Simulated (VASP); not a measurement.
# Ru16N in VASP: further runs

Ru16N is run at these levels: PBE; tasks: relaxation of the atoms, single point.

Everything below comes from runs of VASP 6.6.1. Logs are shortened: lines on timing, memory, paths and dates and some standing lists are left out, and cuts for length are marked.

**1. The cell of the first run**

The cell holds a slab with vacuum, 17 atoms: a = 5.440 Å, b = 5.440 Å, c = 21.866 Å, α = 90.00°, β = 90.00°, γ = 120.00°.

**2. Relaxation of the atoms, PBE**

INCAR

```
PREC = Accurate ; ENCUT = 520
EDIFF = 1E-6 ; ISMEAR = 0
SIGMA = 0.1 ; LREAL = Auto
LASPH = True ; NELM = 60
ALGO = Normal ; ISIF = 2
LWAVE = False ; LCHARG = False
LDIPOL = True ; IDIPOL = 3
DIPOL = 0.5 0.5 0.341 ; GGA = PE
IBRION = 2 ; NSW = 36
EDIFFG = -0.025 ; KPAR = 8
```

KPOINTS

```
Automatic mesh
0
Gamma
  6 6 1
```

POSCAR

```
Ru16N
1.0
    5.4400501761      0.0000000000      0.0000000000
   -2.7200250880      4.7112216504      0.0000000000
    0.0000000000      0.0000000000     21.8659169401
Ru N
16 1
Selective dynamics
Direct
    0.3333333333      0.1666666667      0.1829331014  F F F
    0.3333333333      0.6666666667      0.1829331014  F F F
    0.8333333333      0.1666666667      0.1829331014  F F F
    0.8333333333      0.6666666667      0.1829331014  F F F
    0.1666666667      0.3333333333      0.2811857727  F F F
    0.1666666667      0.8333333333      0.2811857727  F F F
    0.6666666667      0.3333333333      0.2811857727  F F F
    0.6666666667      0.8333333333      0.2811857727  F F F
    0.3333333333      0.1666666667      0.3790822100  F F F
    0.3333333333      0.6666666667      0.3790822100  F F F
    0.8333333333      0.1666666667      0.3790822100  F F F
    0.8333333333      0.6666666667      0.3790822100  F F F
    0.1666666667      0.3333333333      0.4740673336  F F F
    0.1666666667      0.8333333333      0.4740673336  F F F
    0.6666666667      0.3333333333      0.4740673336  F F F
    0.6666666667      0.8333333333      0.4740673336  F F F
    0.4166666667      0.5000000000      0.5344352570  F F T
```

Potentials or basis: VASP PAW PBE potentials, release 64 (Ru_pv, N).

The run is started by

```bash
$ cat potpaw_PBE.64/Ru_pv/POTCAR potpaw_PBE.64/N/POTCAR > POTCAR
$ mpirun -np 8 vasp_std > vasp.out
```

OUTCAR:

```text
PREC = Accurate
   ENCUT = 520
   EDIFF = 1E-6
   ISMEAR = 0
   LREAL = Auto
   LASPH = True
   NELM = 60
   ISIF = 2
   GGA = PE
   IBRION = 2
   NSW = 36
   EDIFFG = -0.025

 ion  position               nearest neighbor table
   1  0.333  0.167  0.183-   5 2.66   7 2.66   6 2.66   3 2.72   3 2.72   2 2.72   2 2.72   4 2.72
                             4 2.72
   2  0.333  0.667  0.183-   6 2.66   8 2.66   5 2.66   4 2.72   4 2.72   1 2.72   1 2.72   3 2.72
                             3 2.72
   3  0.833  0.167  0.183-   7 2.66   5 2.66   8 2.66   1 2.72   1 2.72   4 2.72   4 2.72   2 2.72
                             2 2.72
   4  0.833  0.667  0.183-   8 2.66   6 2.66   7 2.66   2 2.72   2 2.72   3 2.72   3 2.72   1 2.72
                             1 2.72
   5  0.167  0.333  0.281-   9 2.65  11 2.65  10 2.65   1 2.66   3 2.66   2 2.66   7 2.72   7 2.72
                             6 2.72   6 2.72   8 2.72   8 2.72
   6  0.167  0.833  0.281-  10 2.65  12 2.65   9 2.65   2 2.66   4 2.66   1 2.66   8 2.72   8 2.72
                             5 2.72   5 2.72   7 2.72   7 2.72
   7  0.667  0.333  0.281-  11 2.65   9 2.65  12 2.65   3 2.66   1 2.66   4 2.66   5 2.72   5 2.72
                             8 2.72   8 2.72   6 2.72   6 2.72
   8  0.667  0.833  0.281-  12 2.65  10 2.65  11 2.65   4 2.66   2 2.66   3 2.66   6 2.72   6 2.72
                             7 2.72   7 2.72   5 2.72   5 2.72
   9  0.333  0.167  0.379-  13 2.60  15 2.60  14 2.60   5 2.65   7 2.65   6 2.65  11 2.72  11 2.72
                            10 2.72  10 2.72  12 2.72  12 2.72
  10  0.333  0.667  0.379-  14 2.60  16 2.60  13 2.60   6 2.65   8 2.65   5 2.65  12 2.72  12 2.72
                             9 2.72   9 2.72  11 2.72  11 2.72
  11  0.833  0.167  0.379-  15 2.60  13 2.60  16 2.60   7 2.65   5 2.65   8 2.65   9 2.72   9 2.72
                            12 2.72  12 2.72  10 2.72  10 2.72
  12  0.833  0.667  0.379-  16 2.60  14 2.60  15 2.60   8 2.65   6 2.65   7 2.65  10 2.72  10 2.72
                            11 2.72  11 2.72   9 2.72   9 2.72
  13  0.167  0.333  0.474-  17 1.78   9 2.60  11 2.60  10 2.60  15 2.72  15 2.72  14 2.72  14 2.72
                            16 2.72  16 2.72
  14  0.167  0.833  0.474-  10 2.60  12 2.60   9 2.60  16 2.72  16 2.72  13 2.72  13 2.72  15 2.72
                            15 2.72
  15  0.667  0.333  0.474-  17 2.38  11 2.60   9 2.60  12 2.60  13 2.72  13 2.72  16 2.72  16 2.72
                            14 2.72  14 2.72
  16  0.667  0.833  0.474-  17 2.10  12 2.60  10 2.60  11 2.60  14 2.72  14 2.72  15 2.72  15 2.72
                            13 2.72  13 2.72
  17  0.417  0.500  0.534-  13 1.78  16 2.10  15 2.38

  LATTYP: Found a hexagonal cell.
 ALAT       =     5.4400501761
 C/A-ratio  =     4.0194329523

  Lattice vectors:

 A1 = (   5.4400501761,   0.0000000000,   0.0000000000)
 A2 = (  -2.7200250880,   4.7112216504,   0.0000000000)
 A3 = (   0.0000000000,   0.0000000000,  21.8659169401)

Analysis of symmetry for initial positions (statically):
=====================================================================
 Subroutine PRICEL returns:
 Original cell was already a primitive cell.

 Routine SETGRP: Setting up the symmetry group for a
 hexagonal supercell.

 Subroutine GETGRP returns: Found  1 space group operations
 (whereof  1 operations were pure point group operations)
 out of a pool of 24 trial point group operations.

The static configuration has the point symmetry C_1 .

Analysis of symmetry for dynamics (positions and initial velocities):
=====================================================================
 Subroutine PRICEL returns:
 Original cell was already a primitive cell.

 Routine SETGRP: Setting up the symmetry group for a
 hexagonal supercell.

 Subroutine GETGRP returns: Found  1 space group operations
 (whereof  1 operations were pure point group operations)
 out of a pool of 24 trial point group operations.

The dynamic configuration has the point symmetry C_1 .

Analysis of constrained symmetry for selective dynamics:
=====================================================================
 Subroutine PRICEL returns:
 Original cell was already a primitive cell.

 Routine SETGRP: Setting up the symmetry group for a
 hexagonal supercell.

 Subroutine GETGRP returns: Found  1 space group operations
 (whereof  1 operations were pure point group operations)
 out of a pool of 24 trial point group operations.

The constrained configuration has the point symmetry C_1 .

 Subroutine INISYM returns: Found  1 space group operations
 (whereof  1 operations are pure point group operations),
 and found     1 'primitive' translations

----------------------------------------------------------------------------------------

                                     Primitive cell

  volume of cell :     560.4078

  direct lattice vectors                    reciprocal lattice vectors
     5.440050176  0.000000000  0.000000000     0.183821834  0.106129585  0.000000000
    -2.720025088  4.711221650  0.000000000     0.000000000  0.212259171  0.000000000
     0.000000000  0.000000000 21.865916940     0.000000000  0.000000000  0.045733275

  length of vectors
     5.440050176  5.440050176 21.865916940     0.212259171  0.212259171  0.045733275

  position of ions in fractional coordinates (direct lattice)
     0.333333333  0.166666667  0.182933101
     0.333333333  0.666666667  0.182933101
     0.833333333  0.166666667  0.182933101
     0.833333333  0.666666667  0.182933101
     0.166666667  0.333333333  0.281185773
     0.166666667  0.833333333  0.281185773
[... 9 lines left out ...]
     0.666666667  0.833333333  0.474067334
     0.416666667  0.500000000  0.534435257

  ion indices of the primitive-cell ions
   primitive index   ion index
                 1           1
                 2           2
                 3           3
                 4           4
                 5           5
                 6           6
[... 9 lines left out ...]
                16          16
                17          17

----------------------------------------------------------------------------------------

 KPOINTS: Automatic mesh

Automatic generation of k-mesh.
 Grid dimensions read from file:
 generate k-points for:    6    6    1

 Generating k-lattice:

  Cartesian coordinates                     Fractional coordinates (reciprocal lattice)
     0.030636972  0.017688264  0.000000000     0.166666667  0.000000000  0.000000000
     0.000000000  0.035376528  0.000000000     0.000000000  0.166666667  0.000000000
     0.000000000  0.000000000  0.045733275     0.000000000  0.000000000  1.000000000

  Length of vectors
     0.035376528  0.035376528  0.045733275

  Shift w.r.t. Gamma in fractional coordinates (k-lattice)
     0.000000000  0.000000000  0.000000000

 Subroutine IBZKPT returns following result:
 ===========================================

 Found     20 irreducible k-points:

 Following reciprocal coordinates:
            Coordinates               Weight
  0.000000  0.000000  0.000000      1.000000
  0.166667  0.000000  0.000000      2.000000
  0.000000  0.166667  0.000000      2.000000
 -0.166667  0.166667  0.000000      2.000000
  0.333333 -0.000000  0.000000      2.000000
  0.000000  0.333333  0.000000      2.000000
[... 12 lines left out ...]
  0.500000 -0.166667  0.000000      2.000000
  0.333333  0.333333  0.000000      2.000000
   k-points           NKPTS =     20   k-points in BZ     NKDIM =     20   number of bands    NBANDS=    137
   number of dos      NEDOS =    301   number of ions     NIONS =     17
   total plane-waves  NPLWV = 268800
   dimension x,y,z NGX =    40 NGY =   40 NGZ =  168
   dimension x,y,z NGXF=    80 NGYF=   80 NGZF=  336
   ions per type =              16   1
   NGX,Y,Z   is equivalent  to a cutoff of  12.22, 12.22, 12.77 a.u.
   NGXF,Y,Z  is equivalent  to a cutoff of  24.45, 24.45, 25.55 a.u.
 SYSTEM =  unknown system
   PREC   = accura    normal or accurate (medium, high low for compatibility)
   ISTART =      0    job   : 0-new  1-cont  2-samecut
   ICHARG =      2    charge: 1-file 2-atom 10-const
   ISPIN  =      1    spin polarized calculation?
   LNONCOLLINEAR =      F non collinear calculations
   LSORBIT =      F    spin-orbit coupling
   LASPH  =      T    aspherical Exc in radial PAW
   ENCUT  =  520.0 eV  38.22 Ry    6.18 a.u.  10.11 10.11 40.66*2*pi/ulx,y,z
   NELM   =     60;   NELMIN=  2; NELMDL= -5     # of ELM steps
   EDIFF  = 0.1E-05   stopping-criterion for ELM
   LREAL  =      T    real-space projection
   EDIFFG = -.3E-01   stopping-criterion for IOM
   NSW    =     36    number of steps for IOM
   IBRION =      2    ionic relax: 0-MD 1-quasi-New 2-CG
   NFREE  =      1    steps in history (QN), initial steepest desc. (CG)
   ISIF   =      2    stress and relaxation
   ISYM   =      2    0-nonsym 1-usesym 2-fastsym
   POTIM  = 0.5000    time-step for ionic-motion
   TEBEG  =    0.0;   TEEND  =   0.0 temperature during run
   PSTRESS=    0.0 pullay stress
   NELECT =     229.0000    total number of electrons
   NUPDOWN=      -1.0000    fix difference up-down
   EMIN   =  10.00;   EMAX   =-10.00  energy-range for DOS
   EFERMI =   0.00;   METHOD = LEGACY
   ISMEAR =     0;   SIGMA  =   0.10  broadening in eV -4-tet -1-fermi 0-gaus
   EFERMI_NEDOS =   21; number of points for ismear=-14 and -15
   IALGO  =     38    algorithm
   IMIX   =      4    mixing-type and parameters
     AMIX     =   0.40;   BMIX     =  1.00
     AMIX_MAG =   1.60;   BMIX_MAG =  1.00
  volume/ion in A,a.u.               =      32.97       222.46
  Fermi-wavevector in a.u.,A,eV,Ry     =   1.214839  2.295712 20.079927  1.475833
  Thomas-Fermi vector in A             =   2.350245
   LORBIT       =      0    0 simple, 1 ext, 2 COOP (PROOUT), +10 PAW based schemes
   GGA     = PE    functional components
   LHFCALC =     F    Hartree Fock is set to
   AEXX    =    0.0000 exact exchange contribution
   IVDW    =     0    specifies the selected vdW correction
   LEPSILON=     F    determine dielectric tensor
   LRPA    =     F    only Hartree local field effects (RPA)
 conjugate gradient relaxation of ions
 non-spin polarized calculation
 Gauss-broadening in eV      SIGMA  =   0.10
  energy-cutoff  :      520.00
  volume of cell :      560.41
 maximum number of plane-waves:     15122
   NGX = 21   NGY = 21   NGZ = 81

 dipolmoment           0.000000      0.000000     -0.016271 electrons x Angstroem

--------------------------------------- Ionic step        1  -------------------------------------------

 number of electron     229.0000080 magnetization

 Free energy of the ion-electron system (eV)
  ---------------------------------------------------
  ext. energy  EPLUGINS =         0.00000000
  ---------------------------------------------------
  free energy    TOTEN  =      -147.30162864 eV

  energy without entropy =     -147.21084155  energy(sigma->0) =     -147.25623510

------------------------ aborting loop because EDIFF is reached ----------------------------------------

  FORCE on cell =-STRESS in cart. coord.  units (eV):
  Direction    XX          YY          ZZ          XY          YZ          ZX
  --------------------------------------------------------------------------------------
  -------------------------------------------------------------------------------------
  Total       -9.8900038    -10.4578141     -1.3742858      1.1569971      1.6922361      2.4743739
  in kB      -28.2750190    -29.8983597     -3.9290134      3.3077960      4.8380171      7.0741095
  external PRESSURE =     -20.7007973 kB  Pullay stress =       0.0000000 kB
[... 89 lines left out ...]
--------------------------------------- Ionic step        3  -------------------------------------------

 number of electron     229.0000080 magnetization

 dipolmoment           0.000000      0.000000      0.072045 electrons x Angstroem

 Free energy of the ion-electron system (eV)
  ---------------------------------------------------
  ext. energy  EPLUGINS =         0.00000000
  ---------------------------------------------------
  free energy    TOTEN  =      -147.30377450 eV

  energy without entropy =     -147.21280409  energy(sigma->0) =     -147.25828930

 E-fermi :   1.9418     XC(G=0):  -6.5282

 val. band max:        1.9248084084   @ k =  -0.3333   0.3333   0.0000
 cond. band min:       1.9454793196   @ k =   0.0000   0.0000   0.0000
 fundamental gap:      0.0206709112
 Fermi energy:         1.9417909127

 k-point     1 :       0.0000    0.0000    0.0000
  band No.  band energies     occupation
      1     -42.0088      2.00000
      2     -41.7013      2.00000
      3     -41.6748      2.00000
      4     -41.6669      2.00000
      5     -41.6526      2.00000
      6     -41.6339      2.00000
[... 2569 lines left out ...]
    125       2.6716      0.00000
    126       2.7348      0.00000
 [bands above 126 left out]

------------------------ aborting loop because EDIFF is reached ----------------------------------------

 vacuum level on the upper side and lower side of the slab       (xc-potential included)         0.244        -0.252

  FORCE on cell =-STRESS in cart. coord.  units (eV):
  Direction    XX          YY          ZZ          XY          YZ          ZX
  --------------------------------------------------------------------------------------
  -------------------------------------------------------------------------------------
  Total       -9.6000674    -10.1566972     -0.9092983      1.2966693      1.8106177      2.6448243
  in kB      -27.4461054    -29.0374818     -2.5996378      3.7071117      5.1764641      7.5614185
  external PRESSURE =     -19.6944083 kB  Pullay stress =       0.0000000 kB
[... 32 lines left out ...]
  FREE ENERGIE OF THE ION-ELECTRON SYSTEM (eV)
  ---------------------------------------------------
  free  energy   TOTEN  =      -147.3037745005 eV

  energy  without entropy=     -147.2128040937  energy(sigma->0) =     -147.25828930

 reached required accuracy - stopping structural energy minimisation

 vacuum level on the upper side and lower side of the slab         7.505         6.997
```

It took 18 min on 8 MPI ranks of Intel Xeon 6975P-C (Granite Rapids), shared host; peak memory 1.3 GiB.

Results:

| Property | Result |
| --- | --- |
| Free energy | -147.3038 eV |
| Energy gained by relaxing | 0.1 meV/atom |
| Ionic steps | 3 |
| Band gap on the k mesh | zero (an odd number of electrons rules out a gap without spin polarisation) |

The path:
```csv
step,energy change (eV),largest force on free atoms (eV/Å),pressure (GPa)
1,0.0000,0.2821,-2.07
2,-0.0021,0.0329,-1.98
3,-0.0021,0.0031,-1.97
```

Final structure:
```
Ru N
1.0
     5.44005    0.00000    0.00000
    -2.72003    4.71122    0.00000
     0.00000    0.00000   21.86592
Ru N
16 1
Direct
  0.33333 0.16667 0.18293
  0.33333 0.66667 0.18293
  0.83333 0.16667 0.18293
  0.83333 0.66667 0.18293
  0.16667 0.33333 0.28119
  0.16667 0.83333 0.28119
  0.66667 0.33333 0.28119
  0.66667 0.83333 0.28119
  0.33333 0.16667 0.37908
  0.33333 0.66667 0.37908
  0.83333 0.16667 0.37908
  0.83333 0.66667 0.37908
  0.16667 0.33333 0.47407
  0.16667 0.83333 0.47407
  0.66667 0.33333 0.47407
  0.66667 0.83333 0.47407
  0.41667 0.50000 0.53373
```

(Part 1 of 2 ends here.)

The gap in the log of VASP goes by the Fermi energy; the results here count the filled bands.